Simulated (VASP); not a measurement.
A run of VASP 6.6.1:

The input INCAR:

```
SYSTEM = Ge
PREC = Accurate
ENCUT = 520
EDIFF = 1E-6
ISMEAR = -1
SIGMA = 0.1
LREAL = .FALSE.
LASPH = .TRUE.
NELM = 80
ALGO = Normal
ISIF = 2
LWAVE = .FALSE.
LCHARG = .FALSE.
GGA = PE
NBANDS = 28
```

The input KPOINTS:

```
regular mesh
0
G
  8 8 11
  0 0 0
```

Contents of POSCAR:

```
Ge
1.0
    4.9087695479      0.0000000000      0.0000000000
   -2.4543847739      4.2511191298      0.0000000000
    0.0000000000      0.0000000000      2.7863357261
Ge
3
Direct
    0.0000000000      1.0000000000      0.0000000000
    0.3333333333      0.6666666667      0.5000000000
    0.6666666667      0.3333333333      0.5000000000
```

Potentials or basis: VASP PAW PBE potentials, release 64 (Ge_d).

Command:

```bash
$ cat potpaw_PBE.64/Ge_d/POTCAR > POTCAR
$ mpirun -np 1 vasp_std > vasp.out
```

Hardware: 1 thread of Oxide Virtual Turin-like Processor (shared host).

Estimate the wall time of this run.

It took 3.1 min on 1 thread of Oxide Virtual Turin-like Processor, with other jobs on the host, peak memory 0.19 GiB. Counts: scf iterations 12, k points 60.
